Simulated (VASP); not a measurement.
# Al15GaO23 (a cell with a defect) in VASP: a series of runs

Runs on Al15GaO23 (a cell with a defect). Level: PBE. Tasks: relaxation of the atoms.

Everything below comes from runs of VASP 6.6.1. Logs are shortened: lines on timing, memory, paths and dates and some standing lists are left out, and cuts for length are marked.

## Step 1: The cell of the first run

The cell holds a defect, 39 atoms: a = 5.181 Å, b = 10.361 Å, c = 10.361 Å, α = 55.29°, β = 55.29°, γ = 55.29°.

## Step 2: Relaxation of the atoms, PBE

Input file INCAR:

```
SYSTEM = Al15GaO23
  PREC = Accurate
  ENCUT = 520
  EDIFF = 1E-7
  ISMEAR = -1
  SIGMA = 0.01
  LREAL = Auto
  LASPH = .True.
  NELM = 120
  ALGO = Normal
  ISIF = 2
  LWAVE = .False.
  LCHARG = .False.
  GGA = PE
  IBRION = 2
  NSW = 90
  EDIFFG = -0.02
  NELECT = 194.0
  GGA_COMPAT = .False.
  NELMIN = 4
```

Input file KPOINTS:

```
regular mesh
0
Gamma
  1 1 1
  0 0 0
```

Input file POSCAR:

```
Al15GaO23
1.0
    2.4039417600      1.3879164200      4.3742070900
   -4.8078835200      2.7758328500      8.7484141900
    0.0000000000     -5.5516656900      8.7484141900
Al Ga O
15 1 23
Direct
    0.6478877100      0.3239438500      0.3239438500
    0.1478877100      0.0739438500      0.0739438500
    0.3521122900      0.1760561500      0.1760561500
    0.6478877100      0.3239438500      0.8239438500
    0.8521122900      0.4260561500      0.9260561500
    0.1478877100      0.0739438500      0.5739438500
    0.3521122900      0.1760561500      0.6760561500
    0.6478877100      0.8239438500      0.3239438500
    0.8521122900      0.9260561500      0.4260561500
    0.1478877100      0.5739438500      0.0739438500
    0.3521122900      0.6760561500      0.1760561500
    0.6478877100      0.8239438500      0.8239438500
    0.8521122900      0.9260561500      0.9260561500
    0.1478877100      0.5739438500      0.5739438500
    0.3521122900      0.6760561500      0.6760561500
    0.8521122900      0.4260561500      0.4260561500
    0.4438508600      0.0280745700      0.3750000000
    0.9438508600      0.1250000000      0.2780745700
    0.0561491400      0.3750000000      0.2219254300
    0.7500000000      0.2219254300      0.0280745700
    0.5561491400      0.4719254300      0.1250000000
    0.4438508600      0.0280745700      0.8750000000
    0.9438508600      0.1250000000      0.7780745700
    0.0561491400      0.3750000000      0.7219254300
    0.7500000000      0.2219254300      0.5280745700
    0.2500000000      0.2780745700      0.9719254300
    0.5561491400      0.4719254300      0.6250000000
    0.4438508600      0.5280745700      0.3750000000
    0.9438508600      0.6250000000      0.2780745700
    0.0561491400      0.8750000000      0.2219254300
    0.7500000000      0.7219254300      0.0280745700
    0.2500000000      0.7780745700      0.4719254300
    0.5561491400      0.9719254300      0.1250000000
    0.4438508600      0.5280745700      0.8750000000
    0.9438508600      0.6250000000      0.7780745700
    0.0561491400      0.8750000000      0.7219254300
    0.7500000000      0.7219254300      0.5280745700
    0.2500000000      0.7780745700      0.9719254300
    0.5561491400      0.9719254300      0.6250000000
```

Potentials or basis: VASP PAW PBE potentials, release 64 (Al, Ga_d, O).

The run is started by

```console
$ cat potpaw_PBE.64/Al/POTCAR potpaw_PBE.64/Ga_d/POTCAR potpaw_PBE.64/O/POTCAR > POTCAR
$ mpirun -np 1 vasp_gam > vasp.out
```

OUTCAR:

```text
SYSTEM = Al15GaO23
   PREC = Accurate
   ENCUT = 520
   EDIFF = 1E-7
   ISMEAR = -1
   LREAL = Auto
   LASPH = .True.
   NELM = 120
   ISIF = 2
   GGA = PE
   IBRION = 2
   NSW = 90
   EDIFFG = -0.02
   NELECT = 194.0
   NELMIN = 4

 ion  position               nearest neighbor table
   1  0.648  0.324  0.324-  18 1.87  21 1.87  19 1.99  25 1.99  28 1.99  16 2.68   3 2.82   7 2.82
                            11 2.82   5 3.25   9 3.25
   2  0.148  0.074  0.074-  22 1.87  30 1.87  20 1.87  33 1.99  26 1.99  18 1.99   3 2.68  13 2.82
                             9 2.82   5 2.82   7 3.25  11 3.25   3 3.25
   3  0.352  0.176  0.176-  19 1.87  17 1.87  20 1.87  18 1.99  26 1.99  33 1.99   2 2.68   1 2.82
                             4 2.82   8 2.82   6 3.25  10 3.25   2 3.25
   4  0.648  0.324  0.824-  23 1.87  27 1.87  26 1.87  24 1.99  20 1.99  34 1.99   5 2.68   7 2.82
                             3 2.82  15 2.82  13 3.25   5 3.25
   5  0.852  0.426  0.926-  21 1.87  35 1.87  26 1.87  34 1.99  20 1.99  24 1.99   4 2.68  10 2.82
                            14 2.82   2 2.82   1 3.25  12 3.25   4 3.25
   6  0.148  0.074  0.574-  17 1.87  36 1.87  25 1.87  39 1.99  23 1.99   7 2.68   9 2.82  13 2.82
                            16 2.82   3 3.25  15 3.25   7 3.25
   7  0.352  0.176  0.676-  24 1.87  22 1.87  25 1.87  23 1.99  39 1.99   6 2.68   4 2.82   1 2.82
                            12 2.82   2 3.25  14 3.25   6 3.25
   8  0.648  0.824  0.324-  29 1.87  33 1.87  32 1.87  30 1.99  37 1.99  17 1.99   9 2.68  11 2.82
                            15 2.82   3 2.82  13 3.25   9 3.25
   9  0.852  0.926  0.426-  39 1.87  18 1.87  32 1.87  17 1.99  37 1.99  30 1.99   8 2.68   6 2.82
[... 36 lines left out ...]
  38  0.250  0.778  0.972-  12 1.87  13 1.87  10 1.99  11 1.99
  39  0.556  0.972  0.625-   9 1.87  12 1.87   6 1.99   7 1.99

  LATTYP: Found a base centered monoclinic cell.
 ALAT       =    14.1357249055
 B/A-ratio  =     0.6802457681
 C/A-ratio  =     0.3664920511
 COS(beta)  =    -0.1016821385

  Lattice vectors:

 A1 = (   7.2118252800,  -1.3879164300,  -4.3742071000)
 A2 = (   2.4039417600,   6.9395821100,  -4.3742071000)
 A3 = (   2.4039417600,   1.3879164200,   4.3742070900)

Analysis of symmetry for initial positions (statically):
=====================================================================
 Subroutine PRICEL returns:
 Original cell was already a primitive cell.

 Routine SETGRP: Setting up the symmetry group for a
 base centered monoclinic supercell.

 Subroutine GETGRP returns: Found  1 space group operations
 (whereof  1 operations were pure point group operations)
 out of a pool of  4 trial point group operations.

The static configuration has the point symmetry C_1 .

Analysis of symmetry for dynamics (positions and initial velocities):
=====================================================================
 Subroutine PRICEL returns:
 Original cell was already a primitive cell.

 Routine SETGRP: Setting up the symmetry group for a
 base centered monoclinic supercell.

 Subroutine GETGRP returns: Found  1 space group operations
 (whereof  1 operations were pure point group operations)
 out of a pool of  4 trial point group operations.

The dynamic configuration has the point symmetry C_1 .

 Subroutine INISYM returns: Found  1 space group operations
 (whereof  1 operations are pure point group operations),
 and found     1 'primitive' translations

----------------------------------------------------------------------------------------

                                     Primitive cell

  volume of cell :     350.2659

  direct lattice vectors                    reciprocal lattice vectors
     2.403941760  1.387916420  4.374207090     0.207991728  0.120084080  0.076204287
    -4.807883520  2.775832850  8.748414190    -0.103995864  0.060042040  0.038102144
     0.000000000 -5.551665690  8.748414190    -0.000000000 -0.120084080  0.038102144

  length of vectors
     5.180630815 10.361261641 10.361261640     0.251967932  0.125983966  0.125983966

  position of ions in fractional coordinates (direct lattice)
     0.647887710  0.323943850  0.323943850
     0.147887710  0.073943850  0.073943850
     0.352112290  0.176056150  0.176056150
[... 90 lines left out ...]
     0.207991728  0.120084080  0.076204287     1.000000000  0.000000000  0.000000000
    -0.103995864  0.060042040  0.038102144    -0.000000000  1.000000000  0.000000000
    -0.000000000 -0.120084080  0.038102144     0.000000000  0.000000000  1.000000000

  Length of vectors
     0.251967932  0.125983966  0.125983966

  Shift w.r.t. Gamma in fractional coordinates (k-lattice)
     0.000000000  0.000000000  0.000000000

 Subroutine IBZKPT returns following result:
 ===========================================

 Found      1 irreducible k-points:

 Following reciprocal coordinates:
            Coordinates               Weight
  0.000000  0.000000  0.000000      1.000000
   k-points           NKPTS =      1   k-points in BZ     NKDIM =      1   number of bands    NBANDS=    117
   number of dos      NEDOS =    301   number of ions     NIONS =     39
   total plane-waves  NPLWV = 256000
   dimension x,y,z NGX =    40 NGY =   80 NGZ =   80
   dimension x,y,z NGXF=    80 NGYF=  160 NGZF=  160
   ions per type =              15   1  23
   NGX,Y,Z   is equivalent  to a cutoff of  12.84, 12.84, 12.84 a.u.
   NGXF,Y,Z  is equivalent  to a cutoff of  25.67, 25.67, 25.67 a.u.
 SYSTEM =  Al15GaO23
   PREC   = accura    normal or accurate (medium, high low for compatibility)
   ISTART =      0    job   : 0-new  1-cont  2-samecut
   ICHARG =      2    charge: 1-file 2-atom 10-const
   ISPIN  =      1    spin polarized calculation?
   LNONCOLLINEAR =      F non collinear calculations
   LSORBIT =      F    spin-orbit coupling
   LASPH  =      T    aspherical Exc in radial PAW
   ENCUT  =  520.0 eV  38.22 Ry    6.18 a.u.   9.63 19.27 19.27*2*pi/ulx,y,z
   NELM   =    120;   NELMIN=  4; NELMDL= -5     # of ELM steps
   EDIFF  = 0.1E-06   stopping-criterion for ELM
   LREAL  =      T    real-space projection
   EDIFFG = -.2E-01   stopping-criterion for IOM
   NSW    =     90    number of steps for IOM
   IBRION =      2    ionic relax: 0-MD 1-quasi-New 2-CG
   NFREE  =      1    steps in history (QN), initial steepest desc. (CG)
   ISIF   =      2    stress and relaxation
   ISYM   =      2    0-nonsym 1-usesym 2-fastsym
   POTIM  = 0.5000    time-step for ionic-motion
   TEBEG  =    0.0;   TEEND  =   0.0 temperature during run
   PSTRESS=    0.0 pullay stress
   NELECT =     194.0000    total number of electrons
   NUPDOWN=      -1.0000    fix difference up-down
   EMIN   =  10.00;   EMAX   =-10.00  energy-range for DOS
   EFERMI =   0.00;   METHOD = LEGACY
   ISMEAR =    -1;   SIGMA  =   0.01  broadening in eV -4-tet -1-fermi 0-gaus
   EFERMI_NEDOS =   21; number of points for ismear=-14 and -15
   IALGO  =     38    algorithm
   IMIX   =      4    mixing-type and parameters
     AMIX     =   0.40;   BMIX     =  1.00
     AMIX_MAG =   1.60;   BMIX_MAG =  1.00
  volume/ion in A,a.u.               =       8.98        60.61
  Fermi-wavevector in a.u.,A,eV,Ry     =   1.344444  2.540631 24.592943  1.807530
  Thomas-Fermi vector in A             =   2.472437
   LORBIT       =      0    0 simple, 1 ext, 2 COOP (PROOUT), +10 PAW based schemes
   GGA     = PE    functional components
   LHFCALC =     F    Hartree Fock is set to
   AEXX    =    0.0000 exact exchange contribution
   IVDW    =     0    specifies the selected vdW correction
   LEPSILON=     F    determine dielectric tensor
   LRPA    =     F    only Hartree local field effects (RPA)
 conjugate gradient relaxation of ions
 non-spin polarized calculation
  energy-cutoff  :      520.00
  volume of cell :      350.27
 maximum number of plane-waves:      4692
 NGX is ok and might be reduce to    40
   NGX = 19   NGY = 39   NGZ = 39

--------------------------------------- Ionic step        1  -------------------------------------------

 number of electron     194.0000032 magnetization

 Free energy of the ion-electron system (eV)
  ---------------------------------------------------
  ext. energy  EPLUGINS =         0.00000000
  ---------------------------------------------------
  free energy    TOTEN  =      -296.39768609 eV

  energy without entropy =     -296.39762054  energy(sigma->0) =     -296.39765331

------------------------ aborting loop because EDIFF is reached ----------------------------------------

  FORCE on cell =-STRESS in cart. coord.  units (eV):
  Direction    XX          YY          ZZ          XY          YZ          ZX
  --------------------------------------------------------------------------------------
  -------------------------------------------------------------------------------------
  Total      -21.8848186    -13.9113996    -21.2322969     -4.4946310      1.2821260      1.3750091
  in kB     -100.1049828    -63.6331714    -97.1202347    -20.5592270      5.8646683      6.2895318
  external PRESSURE =     -86.9527963 kB  Pullay stress =       0.0000000 kB
[... 200 lines left out ...]
  FREE ENERGIE OF THE ION-ELECTRON SYSTEM (eV)
  ---------------------------------------------------
  free  energy   TOTEN  =      -298.3346652935 eV

  energy  without entropy=     -298.3346652935  energy(sigma->0) =     -298.33466529

[... ionic steps 4 to 17 ...]

--------------------------------------- Ionic step       18  -------------------------------------------

 number of electron     194.0000000 magnetization

------------------------ aborting loop because EDIFF is reached ----------------------------------------
[... 141 lines left out ...]
--------------------------------------- Ionic step       20  -------------------------------------------

 number of electron     194.0000000 magnetization

 Free energy of the ion-electron system (eV)
  ---------------------------------------------------
  ext. energy  EPLUGINS =         0.00000000
  ---------------------------------------------------
  free energy    TOTEN  =      -299.22900255 eV

  energy without entropy =     -299.22900255  energy(sigma->0) =     -299.22900255

 E-fermi :   6.0652     XC(G=0): -11.3921

 val. band max:        5.7736732726   @ k =   0.0000   0.0000   0.0000
 cond. band min:       8.6421681748   @ k =   0.0000   0.0000   0.0000
 fundamental gap:      2.8684949022
 Fermi energy:         6.0651841118

 k-point     1 :       0.0000    0.0000    0.0000
  band No.  band energies     occupation
      1     -13.3566      2.00000
      2     -12.5563      2.00000
      3     -12.3692      2.00000
      4     -12.2240      2.00000
      5     -12.1077      2.00000
      6     -12.0760      2.00000
[... 101 lines left out ...]
    108      15.0356      0.00000
    109      15.1463      0.00000
 [bands above 109 left out]

------------------------ aborting loop because EDIFF is reached ----------------------------------------

  FORCE on cell =-STRESS in cart. coord.  units (eV):
  Direction    XX          YY          ZZ          XY          YZ          ZX
  --------------------------------------------------------------------------------------
  -------------------------------------------------------------------------------------
  Total      -16.1299226     -9.7416486    -20.2195638     -3.3340130      0.6508470      0.7602701
  in kB      -73.7810834    -44.5600020    -92.4878165    -15.2503578      2.9770878      3.4776084
  external PRESSURE =     -70.2763006 kB  Pullay stress =       0.0000000 kB
[... 54 lines left out ...]
  FREE ENERGIE OF THE ION-ELECTRON SYSTEM (eV)
  ---------------------------------------------------
  free  energy   TOTEN  =      -299.2290025513 eV

  energy  without entropy=     -299.2290025513  energy(sigma->0) =     -299.22900255

 reached required accuracy - stopping structural energy minimisation
```

Wall time 37 min (1 thread of AMD EPYC 9755, shared host); peak memory 0.56 GiB.

Results:

| Item | Value |
| --- | --- |
| Free energy | -299.2290 eV |
| Energy gained by relaxing | 72.6 meV/atom |
| Ionic steps | 20 |
| Largest force after relaxing | 0.012 eV/Å |

Forces in eV/Å, atoms in the order of the input:
```
Al  -0.004 -0.004  0.002
Al   0.006  0.005 -0.002
Al   0.006  0.001  0.002
Al   0.002  0.005 -0.002
Al  -0.003  0.000  0.001
Al   0.004 -0.003 -0.001
Al   0.001 -0.009  0.003
Al   0.002  0.001 -0.006
Al  -0.003 -0.004  0.001
Al  -0.005  0.000  0.001
Al  -0.002  0.003  0.001
Al  -0.003 -0.001 -0.001
Al  -0.001 -0.001  0.003
Al   0.004 -0.001 -0.002
Al   0.001 -0.004 -0.004
Ga  -0.002  0.001  0.005
O    0.002 -0.007  0.009
O   -0.009  0.001  0.007
O    0.004 -0.003 -0.001
O   -0.006 -0.003  0.006
O    0.004  0.000 -0.003
O    0.000  0.006 -0.001
O   -0.003 -0.007 -0.004
O    0.001 -0.008 -0.007
O    0.001  0.000 -0.001
O    0.000 -0.001 -0.007
O    0.001  0.006 -0.004
O    0.000 -0.003  0.001
O   -0.001 -0.005  0.005
O   -0.004  0.007  0.003
O    0.001  0.003 -0.004
O   -0.001  0.001  0.006
O   -0.004  0.005  0.010
O    0.001  0.007 -0.003
O   -0.001  0.002 -0.004
O    0.000 -0.001 -0.005
O    0.004  0.003 -0.008
O    0.002  0.006  0.003
O    0.008  0.003  0.002
```

Step by step:
```
step  energy change (eV)  largest force (eV/Å)  pressure (GPa)
   1              0.0000                4.3172           -8.70
   2             -1.6753                3.7820           -6.58
   3             -1.9370                2.3678           -7.52
   4             -2.5639                0.8793           -7.08
   5             -2.5673                0.8647           -7.14
   6             -2.7395                0.4296           -7.15
   7             -2.7397                0.4519           -7.14
   8             -2.7978                0.2046           -7.04
   9             -2.8003                0.2090           -7.00
  10             -2.8171                0.1675           -7.05
  11             -2.8171                0.1671           -7.05
  12             -2.8270                0.0925           -7.06
  13             -2.8271                0.0882           -7.06
  14             -2.8295                0.0501           -7.06
  15             -2.8295                0.0524           -7.06
  16             -2.8306                0.0364           -7.04
  17             -2.8306                0.0394           -7.04
  18             -2.8311                0.0266           -7.03
  19             -2.8311                0.0274           -7.03
  20             -2.8313                0.0117           -7.03
```

Final structure:
```yaml
crystal:
  lattice:
    - [2.40394, 1.38792, 4.37421]
    - [-4.80788, 2.77583, 8.74841]
    - [0.00000, -5.55167, 8.74841]
  atoms:
    - { symbol: Al, position: [0.70815, 0.33058, 0.30033] }
    - { symbol: Al, position: [0.14917, 0.07199, 0.07833] }
    - { symbol: Al, position: [0.37538, 0.17178, 0.17180] }
    - { symbol: Al, position: [0.65006, 0.32348, 0.82412] }
    - { symbol: Al, position: [0.85727, 0.42437, 0.92531] }
    - { symbol: Al, position: [0.13790, 0.05377, 0.58384] }
    - { symbol: Al, position: [0.36119, 0.16594, 0.69567] }
    - { symbol: Al, position: [0.64084, 0.82743, 0.32627] }
    - { symbol: Al, position: [0.85170, 0.92976, 0.42434] }
    - { symbol: Al, position: [0.15767, 0.57577, 0.06804] }
    - { symbol: Al, position: [0.34618, 0.68035, 0.17476] }
    - { symbol: Al, position: [0.64906, 0.81940, 0.82583] }
    - { symbol: Al, position: [0.84921, 0.92379, 0.93117] }
    - { symbol: Al, position: [0.12374, 0.57717, 0.57809] }
    - { symbol: Al, position: [0.34843, 0.67211, 0.67972] }
    - { symbol: Ga, position: [0.80965, 0.44749, 0.42382] }
    - { symbol: O, position: [0.43813, 0.02982, 0.38020] }
    - { symbol: O, position: [0.94319, 0.13147, 0.27287] }
    - { symbol: O, position: [0.08388, 0.36919, 0.22704] }
    - { symbol: O, position: [0.76414, 0.21316, 0.02931] }
    - { symbol: O, position: [0.56195, 0.47466, 0.12178] }
    - { symbol: O, position: [0.45157, 0.01900, 0.88442] }
    - { symbol: O, position: [0.95572, 0.13602, 0.75759] }
    - { symbol: O, position: [0.06141, 0.36887, 0.72092] }
    - { symbol: O, position: [0.75194, 0.21797, 0.52659] }
    - { symbol: O, position: [0.25281, 0.28480, 0.96664] }
    - { symbol: O, position: [0.54205, 0.47671, 0.62764] }
    - { symbol: O, position: [0.41424, 0.51333, 0.38278] }
    - { symbol: O, position: [0.94031, 0.63594, 0.26787] }
    - { symbol: O, position: [0.05116, 0.87260, 0.22861] }
    - { symbol: O, position: [0.75023, 0.71192, 0.03800] }
    - { symbol: O, position: [0.24771, 0.78304, 0.46459] }
    - { symbol: O, position: [0.55673, 0.97735, 0.12280] }
    - { symbol: O, position: [0.45066, 0.52169, 0.87788] }
    - { symbol: O, position: [0.94037, 0.62775, 0.77334] }
    - { symbol: O, position: [0.04730, 0.86542, 0.73138] }
    - { symbol: O, position: [0.73571, 0.71949, 0.53600] }
    - { symbol: O, position: [0.25025, 0.78570, 0.96399] }
    - { symbol: O, position: [0.54294, 0.99088, 0.61441] }
```

Caveat: the k points lie up to 1.22 Å⁻¹ apart, too coarse for converged energies, forces and pressures; the cell carries a net charge on a neutralising background, which shifts energy and pressure; the cell is charged against a uniform background, so pressure and absolute levels hang on convention.

[end of part 1 of 2]
